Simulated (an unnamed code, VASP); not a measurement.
BN: VASP beside the unnamed code

```
B N
1.0
     2.39700    0.00000    0.00000
    -1.19850    2.07586    0.00000
     0.00000    0.00000   28.00000
B N
1 1
Direct
  0.33333 0.66667 0.50511
  0.66667 0.33333 0.49489
```

Alike in both runs: task single point; functional LDA; k mesh 12 × 12 × 1; occupations gaussian, width 0.02 eV; no spin polarisation.

|  | VASP | unnamed code |
| --- | --- | --- |
| version | VASP 6.6.1 | unnamed code |
| potentials or method | VASP PAW LDA potentials, release 64 (B, N), cutoff 520 eV | scalar-relativistic, plane waves, PAW |
| valence electrons in the cell | 8 | 8 |

```tsv
	VASP	unnamed code	unnamed code less VASP
gap on the k mesh at the Fermi level (eV)	3.44	3.45	+0.015
least direct gap on the mesh (eV)	3.94	3.95	+0.002
rms of the force components (eV/Å)	2.388	2.392	+0.0036
```

LDA's correlation is that of Perdew and Zunger in VASP and of Perdew and Wang (1992) in the unnamed code. Atom by atom the forces differ by 0.004 eV/Å (rms over components). The unnamed code's warnings: xc potential rough in thin density.

Cost of the runs:

|  | VASP | unnamed code |
| --- | --- | --- |
| wall time | not given | 2.3 s |
| run on | 1 core | 1 thread |
| processor | Intel Xeon Platinum 8488C (Sapphire Rapids) | Intel Xeon 6975P-C (Granite Rapids) |
| launch command | `mpirun -np 1 vasp_std > vasp.out` | `dft run input.yaml --threads 1 --pin off --max-ram 3072MiB --backend cpu --events-out ev --progress --plain --runs-dir out` |

Each run was timed once on a host shared with other jobs, which can slow it. A run may also have computed things that aren't shown. The unnamed code was a development build.
